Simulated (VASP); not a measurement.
Write the native input for VASP 6.6.1 that does the following.

```
Task                   : single point
Functional             : PBE
Potentials or basis    : VASP PAW PBE potentials, release 64 (Ge_d)
Cutoff                 : 410 eV
k mesh                 : 12 × 12 × 1
Occupations            : gaussian, width 0.03 eV
Spin                   : no spin polarisation
Dipole correction      : yes
Further INCAR settings : ALGO = Normal; EDIFF = 1e-06; NBANDS = 21; NELMDL = -8
```

The structure of Ge lies in POSCAR:

```
Ge
1.0
    4.0436245788      0.0000000000      0.0000000000
   -2.0218122894      3.5018816086      0.0000000000
    0.0000000000      0.0000000000     25.1599999975
Ge
2
Direct
    0.3333333333      0.6666666667      0.2782496616
    0.6666666667      0.3333333333      0.3052161572
```

These files were run (other wordings do the same):

INCAR

```
SYSTEM = Ge
PREC     = Accurate       ! precision mode
ENCUT    = 410            ! plane-wave cutoff, eV
EDIFF    = 1E-6           ! SCF threshold, eV
ISMEAR   = 0              ! smearing method
SIGMA    = 0.03           ! smearing width, eV
LREAL    = .False.        ! projectors in reciprocal space
LASPH    = .True.         ! aspherical terms in the spheres
NELM     = 120            ! most SCF steps
ALGO     = Normal         ! electronic algorithm
ISIF     = 2              ! what is computed and relaxed
LWAVE    = .False.        ! write WAVECAR
LCHARG   = .True.         ! write CHGCAR
LDIPOL   = .True.       
IDIPOL   = 3            
DIPOL    = 0.5 0.5 0.292
GGA      = PE             ! functional
LELF     = .True.         ! ELF
LVHAR    = .True.       
LVACPOTAV= .True.       
NBANDS   = 21             ! bands
GGA_COMPAT= .False.      
NELMDL   = -8
```

KPOINTS

```
regular mesh
0
Gamma
  12 12 1
  0 0 0
```

Potentials or basis: VASP PAW PBE potentials, release 64 (Ge_d).

Command:

```bash
$ cat potpaw_PBE.64/Ge_d/POTCAR > POTCAR
$ mpirun -np 1 vasp_std > vasp.out
```

Results of the run:

```yaml
Band_gap_on_the_k_mesh: zero (filled and empty bands touch)
```

Wall time 3.2 min on 1 thread of AMD EPYC (Zen 3) (shared host), peak memory 0.34 GiB.
